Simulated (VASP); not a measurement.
# Zn2Sb3O2 (P-3m1) in VASP: further runs

Zn2Sb3O2 is run at these levels: PBE; tasks: single point.

All numbers are computed with VASP 6.6.1; they aren't measurements. Logs are shortened: lines on timing, memory, paths and dates and some standing lists are left out, and cuts for length are marked.

### Step 1. The cell of the first run

It takes space group P-3m1 (No. 164, trigonal). The conventional cell has a = 4.432 Å, b = 4.432 Å, c = 10.189 Å, α = 90.00°, β = 90.00°, γ = 120.00°. Zn (site symmetry 3m) has 6 Sb at 2.88 to 2.92 Å and 3 Zn at 3.69 Å within 3.8 Å. Sb (site symmetry 3m) has 1 O at 1.83 Å within 2.4 Å. Within 3.8 Å of Sb (site symmetry -3m) lie 6 Zn at 2.88 Å and 6 Sb at 3.75 Å. O (site symmetry 3m) has 1 Sb at 1.83 Å within 2.4 Å.

The cell was generated, and may not be a known phase.

### Step 2. Single point, PBE

The input, INCAR:

```
SYSTEM = Zn2Sb3O2
ALGO = Normal
EDIFF = 1E-6
ENCUT = 600
GGA = PE
GGA_COMPAT = .FALSE.
ISIF = 2
ISMEAR = 0
LASPH = .TRUE.
LCHARG = .TRUE.
LELF = .TRUE.
LREAL = .FALSE.
LVHAR = .TRUE.
LWAVE = .FALSE.
NBANDS = 34
NELM = 120
PREC = Accurate
SIGMA = 0.2
```

The input, KPOINTS:

```
k-points
0
G
  5 5 2
  0 0 0
```

The input, POSCAR:

```
Zn2Sb3O2
1.0
    4.4321049920      0.0000000034      0.0000000000
   -2.2160524990      3.8383155136      0.0000000000
    0.0000000000      0.0000000000     10.1894928148
Zn Sb O
2 3 2
Direct
    0.6666666667      0.3333333333      0.8692699620
    0.3333333333      0.6666666667      0.1307300380
    0.3333333333      0.6666666667      0.7303951173
    0.6666666667      0.3333333333      0.2696048827
    0.0000000000      0.0000000000      0.0000000000
    0.3333333333      0.6666666667      0.5504670185
    0.6666666667      0.3333333333      0.4495329815
```

Potentials or basis: VASP PAW PBE potentials, release 64 (Zn, Sb, O).

Started as:

```bash
cat potpaw_PBE.64/Zn/POTCAR potpaw_PBE.64/Sb/POTCAR potpaw_PBE.64/O/POTCAR > POTCAR
mpirun -np 1 vasp_std > vasp.out
```

OUTCAR:

```text
SYSTEM = Zn2Sb3O2
   EDIFF = 1E-6
   ENCUT = 600
   GGA = PE
   ISIF = 2
   ISMEAR = 0
   LASPH = .TRUE.
   LREAL = .FALSE.
   NELM = 120
   PREC = Accurate

 ion  position               nearest neighbor table
   1  0.667  0.333  0.869-   5 2.88   5 2.88   5 2.88   3 2.92   3 2.92   3 2.92
   2  0.333  0.667  0.131-   5 2.88   5 2.88   5 2.88   4 2.92   4 2.92   4 2.92
   3  0.333  0.667  0.730-   6 1.83   1 2.92   1 2.92   1 2.92   5 3.75   5 3.75   5 3.75
   4  0.667  0.333  0.270-   7 1.83   2 2.92   2 2.92   2 2.92   5 3.75   5 3.75   5 3.75
   5  0.000  0.000  0.000-   1 2.88   2 2.88   1 2.88   2 2.88   1 2.88   2 2.88   3 3.75   4 3.75
                             4 3.75   3 3.75   3 3.75   4 3.75
   6  0.333  0.667  0.550-   3 1.83
   7  0.667  0.333  0.450-   4 1.83

  LATTYP: Found a hexagonal cell.
 ALAT       =     4.4321049920
 C/A-ratio  =     2.2990188259

  Lattice vectors:

 A1 = (   4.4321049920,   0.0000000034,   0.0000000000)
 A2 = (  -2.2160524990,   3.8383155136,   0.0000000000)
 A3 = (   0.0000000000,   0.0000000000,  10.1894928148)

Analysis of symmetry for initial positions (statically):
=====================================================================
 Subroutine PRICEL returns:
 Original cell was already a primitive cell.

 Routine SETGRP: Setting up the symmetry group for a
 hexagonal supercell.

 Subroutine GETGRP returns: Found 12 space group operations
 (whereof 12 operations were pure point group operations)
 out of a pool of 24 trial point group operations.

The static configuration has the point symmetry D_3d.

Analysis of symmetry for dynamics (positions and initial velocities):
=====================================================================
 Subroutine PRICEL returns:
 Original cell was already a primitive cell.

 Routine SETGRP: Setting up the symmetry group for a
 hexagonal supercell.

 Subroutine GETGRP returns: Found 12 space group operations
 (whereof 12 operations were pure point group operations)
 out of a pool of 24 trial point group operations.

The dynamic configuration has the point symmetry D_3d.

 Subroutine INISYM returns: Found 12 space group operations
 (whereof 12 operations are pure point group operations),
 and found     1 'primitive' translations

----------------------------------------------------------------------------------------

                                     Primitive cell

  volume of cell :     173.3418

  direct lattice vectors                    reciprocal lattice vectors
     4.432104992  0.000000003  0.000000000     0.225626424  0.130265477  0.000000000
    -2.216052499  3.838315514  0.000000000    -0.000000000  0.260530953  0.000000000
     0.000000000  0.000000000 10.189492815     0.000000000  0.000000000  0.098140312

  length of vectors
     4.432104992  4.432104992 10.189492815     0.260530953  0.260530953  0.098140312

  position of ions in fractional coordinates (direct lattice)
     0.666666667  0.333333333  0.869269962
     0.333333333  0.666666667  0.130730038
     0.333333333  0.666666667  0.730395117
     0.666666667  0.333333333  0.269604883
     0.000000000  0.000000000  0.000000000
     0.333333333  0.666666667  0.550467019
     0.666666667  0.333333333  0.449532981

  ion indices of the primitive-cell ions
   primitive index   ion index
                 1           1
                 2           2
                 3           3
                 4           4
                 5           5
                 6           6
                 7           7

----------------------------------------------------------------------------------------

 KPOINTS: k-points

Automatic generation of k-mesh.
 Grid dimensions read from file:
 generate k-points for:    5    5    2

 Generating k-lattice:

  Cartesian coordinates                     Fractional coordinates (reciprocal lattice)
     0.045125285  0.026053095  0.000000000     0.200000000 -0.000000000  0.000000000
    -0.000000000  0.052106191  0.000000000     0.000000000  0.200000000  0.000000000
     0.000000000  0.000000000  0.049070156     0.000000000  0.000000000  0.500000000

  Length of vectors
     0.052106191  0.052106191  0.049070156

  Shift w.r.t. Gamma in fractional coordinates (k-lattice)
     0.000000000  0.000000000  0.000000000

 Subroutine IBZKPT returns following result:
 ===========================================

 Found     10 irreducible k-points:

 Following reciprocal coordinates:
            Coordinates               Weight
  0.000000  0.000000  0.000000      1.000000
  0.200000 -0.000000  0.000000      6.000000
  0.400000  0.000000  0.000000      6.000000
  0.200000  0.200000  0.000000      6.000000
  0.400000  0.200000  0.000000      6.000000
  0.000000  0.000000  0.500000      1.000000
  0.200000 -0.000000  0.500000      6.000000
  0.400000  0.000000  0.500000      6.000000
  0.200000  0.200000  0.500000      6.000000
  0.400000  0.200000  0.500000      6.000000
   k-points           NKPTS =     10   k-points in BZ     NKDIM =     10   number of bands    NBANDS=     34
   number of dos      NEDOS =    301   number of ions     NIONS =      7
   total plane-waves  NPLWV = 108864
   dimension x,y,z NGX =    36 NGY =   36 NGZ =   84
   dimension x,y,z NGXF=    72 NGYF=   72 NGZF=  168
   ions per type =               2   3   2
   NGX,Y,Z   is equivalent  to a cutoff of  13.50, 13.50, 13.70 a.u.
   NGXF,Y,Z  is equivalent  to a cutoff of  27.01, 27.01, 27.41 a.u.
 SYSTEM =  Zn2Sb3O2
   PREC   = accura    normal or accurate (medium, high low for compatibility)
   ISTART =      0    job   : 0-new  1-cont  2-samecut
   ICHARG =      2    charge: 1-file 2-atom 10-const
   ISPIN  =      1    spin polarized calculation?
   LNONCOLLINEAR =      F non collinear calculations
   LSORBIT =      F    spin-orbit coupling
   LASPH  =      T    aspherical Exc in radial PAW
   ENCUT  =  600.0 eV  44.10 Ry    6.64 a.u.   8.85  8.85 20.35*2*pi/ulx,y,z
   NELM   =    120;   NELMIN=  2; NELMDL= -5     # of ELM steps
   EDIFF  = 0.1E-05   stopping-criterion for ELM
   LREAL  =      F    real-space projection
   EDIFFG = 0.1E-04   stopping-criterion for IOM
   NSW    =      0    number of steps for IOM
   IBRION =     -1    ionic relax: 0-MD 1-quasi-New 2-CG
   NFREE  =      0    steps in history (QN), initial steepest desc. (CG)
   ISIF   =      2    stress and relaxation
   ISYM   =      2    0-nonsym 1-usesym 2-fastsym
   POTIM  = 0.5000    time-step for ionic-motion
   TEBEG  =    0.0;   TEEND  =   0.0 temperature during run
   PSTRESS=    0.0 pullay stress
   NELECT =      51.0000    total number of electrons
   NUPDOWN=      -1.0000    fix difference up-down
   EMIN   =  10.00;   EMAX   =-10.00  energy-range for DOS
   EFERMI =   0.00;   METHOD = LEGACY
   ISMEAR =     0;   SIGMA  =   0.20  broadening in eV -4-tet -1-fermi 0-gaus
   EFERMI_NEDOS =   21; number of points for ismear=-14 and -15
   IALGO  =     38    algorithm
   IMIX   =      4    mixing-type and parameters
     AMIX     =   0.40;   BMIX     =  1.00
     AMIX_MAG =   1.60;   BMIX_MAG =  1.00
  volume/ion in A,a.u.               =      24.76       167.11
  Fermi-wavevector in a.u.,A,eV,Ry     =   1.088839  2.057608 16.130674  1.185571
  Thomas-Fermi vector in A             =   2.225030
   LORBIT       =      0    0 simple, 1 ext, 2 COOP (PROOUT), +10 PAW based schemes
   GGA     = PE    functional components
   LHFCALC =     F    Hartree Fock is set to
   AEXX    =    0.0000 exact exchange contribution
   IVDW    =     0    specifies the selected vdW correction
   LEPSILON=     F    determine dielectric tensor
   LRPA    =     F    only Hartree local field effects (RPA)
 non-spin polarized calculation
 Gauss-broadening in eV      SIGMA  =   0.20
  energy-cutoff  :      600.00
  volume of cell :      173.34
 maximum number of plane-waves:      5804
 NGX is ok and might be reduce to    36

 number of electron      50.9999961 magnetization

 Free energy of the ion-electron system (eV)
  ---------------------------------------------------
  ext. energy  EPLUGINS =         0.00000000
  ---------------------------------------------------
  free energy    TOTEN  =       -24.37800142 eV

  energy without entropy =      -24.31493451  energy(sigma->0) =      -24.34646796

 E-fermi :   3.1540     XC(G=0):  -8.8360

 val. band max:        3.1024176090   @ k =   0.2000   0.2000   0.0000
 cond. band min:       3.2787871807   @ k =   0.4000   0.0000   0.5000
 fundamental gap:      0.1763695717
 Fermi energy:         3.1539537188

 k-point     1 :       0.0000    0.0000    0.0000
  band No.  band energies     occupation
      1     -14.7556      2.00000
      2     -14.2751      2.00000
      3      -7.8999      2.00000
      4      -6.2917      2.00000
      5      -4.9882      2.00000
      6      -4.3758      2.00000
[... 26 lines left out ...]
     33       6.4668      0.00000
     34       6.9910      0.00000

 k-point     2 :       0.2000   -0.0000    0.0000
  band No.  band energies     occupation
      1     -14.7088      2.00000
      2     -14.3081      2.00000
      3      -7.5623      2.00000
      4      -6.0644      2.00000
      5      -5.2206      2.00000
      6      -4.3519      2.00000
[... 26 lines left out ...]
     33       7.3724      0.00000
     34       7.6053      0.00000

 k-point     3 :       0.4000    0.0000    0.0000
  band No.  band energies     occupation
      1     -14.6039      2.00000
      2     -14.3909      2.00000
      3      -6.7291      2.00000
      4      -5.6349      2.00000
      5      -5.5404      2.00000
      6      -4.3305      2.00000
[... 26 lines left out ...]
     33       8.0464      0.00000
     34       8.8673      0.00000

 k-point     4 :       0.2000    0.2000    0.0000
  band No.  band energies     occupation
      1     -14.6295      2.00000
      2     -14.3695      2.00000
      3      -6.9637      2.00000
      4      -5.7282      2.00000
      5      -5.4280      2.00000
      6      -4.2872      2.00000
[... 26 lines left out ...]
     33       7.7322      0.00000
     34       8.9261      0.00000

 k-point     5 :       0.4000    0.2000    0.0000
  band No.  band energies     occupation
      1     -14.5434      2.00000
      2     -14.4445      2.00000
      3      -6.3805      2.00000
      4      -5.5732      2.00000
      5      -5.5018      2.00000
      6      -4.2720      2.00000
[... 26 lines left out ...]
     33       8.2339      0.00000
     34       9.1722      0.00000

 k-point     6 :       0.0000    0.0000    0.5000
  band No.  band energies     occupation
      1     -14.7554      2.00000
      2     -14.2754      2.00000
      3      -7.9003      2.00000
      4      -6.2730      2.00000
      5      -5.0283      2.00000
      6      -4.3761      2.00000
[... 26 lines left out ...]
     33       6.5182      0.00000
     34       6.5182      0.00000

 k-point     7 :       0.2000   -0.0000    0.5000
  band No.  band energies     occupation
      1     -14.7087      2.00000
      2     -14.3084      2.00000
      3      -7.5656      2.00000
      4      -6.0384      2.00000
      5      -5.2420      2.00000
      6      -4.3521      2.00000
[... 26 lines left out ...]
     33       7.3364      0.00000
     34       8.0645      0.00000

 k-point     8 :       0.4000    0.0000    0.5000
  band No.  band energies     occupation
      1     -14.6038      2.00000
      2     -14.3910      2.00000
      3      -6.7346      2.00000
      4      -5.6149      2.00000
      5      -5.5528      2.00000
      6      -4.3303      2.00000
[... 26 lines left out ...]
     33       8.4037      0.00000
     34       8.8955      0.00000

 k-point     9 :       0.2000    0.2000    0.5000
  band No.  band energies     occupation
      1     -14.6295      2.00000
      2     -14.3696      2.00000
      3      -6.9697      2.00000
      4      -5.7010      2.00000
      5      -5.4422      2.00000
      6      -4.2875      2.00000
[... 26 lines left out ...]
     33       7.7043      0.00000
     34       8.8202      0.00000

 k-point    10 :       0.4000    0.2000    0.5000
  band No.  band energies     occupation
      1     -14.5434      2.00000
      2     -14.4446      2.00000
      3      -6.3817      2.00000
      4      -5.5863      2.00000
      5      -5.4932      2.00000
      6      -4.2713      2.00000
[... 26 lines left out ...]
     33       8.4195      0.00000
     34       9.1535      0.00000

------------------------ aborting loop because EDIFF is reached ----------------------------------------

  FORCE on cell =-STRESS in cart. coord.  units (eV):
  Direction    XX          YY          ZZ          XY          YZ          ZX
  --------------------------------------------------------------------------------------
  -------------------------------------------------------------------------------------
  Total        0.3444192      0.3444192      1.2465100     -0.0000000      0.0000000      0.0000000
  in kB        3.1834249      3.1834249     11.5213421     -0.0000000      0.0000000      0.0000000
  external PRESSURE =       5.9627307 kB  Pullay stress =       0.0000000 kB

 VOLUME and BASIS-vectors are now :
 -----------------------------------------------------------------------------
  energy-cutoff  :      600.00
  volume of cell :      173.34
      direct lattice vectors                 reciprocal lattice vectors
     4.432104992  0.000000003  0.000000000     0.225626424  0.130265477  0.000000000
    -2.216052499  3.838315514  0.000000000    -0.000000000  0.260530953  0.000000000
     0.000000000  0.000000000 10.189492815     0.000000000  0.000000000  0.098140312

 POSITION                                       TOTAL-FORCE (eV/Angst)
 -----------------------------------------------------------------------------------
      2.21605      1.27944      8.85742         0.000000     -0.000000     -0.001294
     -0.00000      2.55888      1.33207        -0.000000     -0.000000      0.001294
     -0.00000      2.55888      7.44236        -0.000000     -0.000000      0.323039
      2.21605      1.27944      2.74714         0.000000      0.000000     -0.323039
      0.00000      0.00000      0.00000        -0.000000      0.000000      0.000000
     -0.00000      2.55888      5.60898        -0.000000     -0.000000     -0.325123
      2.21605      1.27944      4.58051         0.000000      0.000000      0.325123
 -----------------------------------------------------------------------------------
    total drift:                               -0.000000      0.000000      0.000000

  FREE ENERGIE OF THE ION-ELECTRON SYSTEM (eV)
  ---------------------------------------------------
  free  energy   TOTEN  =       -24.3780014152 eV

  energy  without entropy=      -24.3149345137  energy(sigma->0) =      -24.34646796
```

Wall time 62 s (1 thread of Intel Xeon 8481C, shared host); peak memory 0.35 GiB.

What came out:

| Quantity | Value |
| --- | --- |
| Free energy | -24.3780 eV |
| Pressure | 0.6 GPa |
| Largest force | 0.325 eV/Å |
| Band gap on the k mesh | zero (an odd number of electrons rules out a gap without spin polarisation) |

Forces on the atoms (eV/Å):
```
Zn   0.000  0.000 -0.001
Zn   0.000  0.000  0.001
Sb   0.000  0.000  0.323
Sb   0.000  0.000 -0.323
Sb   0.000  0.000  0.000
O    0.000  0.000 -0.325
O    0.000  0.000  0.325
```

Stress tensor (GPa, compression positive):
```
0.32 0.00 0.00
0.00 0.32 0.00
0.00 0.00 1.15
```

Caveat: spin-orbit coupling is left out, which moves the levels of the heavy elements; an odd number of electrons without spin polarisation forces a metal; a magnetic or distorted state may lie lower.

### Step 3. Single point, PBE

This run uses another cell than the first one, of 19.81 Å³/atom.

The input, INCAR:

```
SYSTEM = Zn2Sb3O2
  PREC = Accurate
  ENCUT = 600
  EDIFF = 1E-6
  ISMEAR = 0
  SIGMA = 0.2
  LREAL = .False.
  LASPH = .True.
  NELM = 120
  ALGO = Normal
  ISIF = 2
  LWAVE = .False.
  LCHARG = .False.
  GGA = PE
  NBANDS = 34
  GGA_COMPAT = .False.
```

The input, KPOINTS:

```
regular mesh
0
Gamma
  5 5 2
  0 0 0
```

The input, POSCAR:

```
Zn2Sb3O2
1.0
    3.4720912558      0.0000000000      0.0000000000
   -1.7360456279      3.0069192318      0.0000000000
    0.0000000000      0.0000000000     13.2846655060
Zn Sb O
2 3 2
Direct
    0.3333333333      0.6666666667      0.5826049197
    0.6666666667      0.3333333333      0.4173950803
    0.6666666667      0.3333333333      0.1742607341
    0.3333333333      0.6666666667      0.8257392659
    0.0000000000      0.0000000000      0.0000000000
    0.6666666667      0.3333333333      0.5845871613
    0.3333333333      0.6666666667      0.4154128387
```

Potentials or basis: VASP PAW PBE potentials, release 64 (Zn, Sb, O).

Started as:

```bash
cat potpaw_PBE.64/Zn/POTCAR potpaw_PBE.64/Sb/POTCAR potpaw_PBE.64/O/POTCAR > POTCAR
mpirun -np 1 vasp_std > vasp.out
```

It took 80 s on 1 thread of Intel Xeon 8481C, shared host; peak memory 0.3 GiB.

Results (log left out):

```
Free energy            : -28.4780 eV
Pressure               : 0.4 GPa
Largest force          : 0.033 eV/Å
Band gap on the k mesh : zero (an odd number of electrons rules out a gap without spin polarisation)
```

Forces on the atoms (eV/Å):
```
Zn   0.000  0.000  0.014
Zn   0.000  0.000 -0.014
Sb   0.000  0.000 -0.033
Sb   0.000  0.000  0.033
Sb   0.000  0.000  0.000
O    0.000  0.000  0.029
O    0.000  0.000 -0.029
```

Levels at points of the mesh, in eV from the Fermi level:
```tsv
k point	band 24	band 25	band 26	band 27	band 28	band 29
(0.00, 0.00, 0.00)	1.90	2.16	2.41	2.41	3.59	3.59
(0.00, 0.00, 0.50)	0.38	2.41	2.41	3.16	3.58	3.58
```

Caveat: the k points lie up to 0.42 Å⁻¹ apart, too coarse for converged energies and pressures of a metal; spin-orbit coupling is left out, which moves the levels of the heavy elements; an odd number of electrons without spin polarisation forces a metal; a magnetic or distorted state may lie lower.

The gap in the log of VASP goes by the Fermi energy; the results here count the filled bands.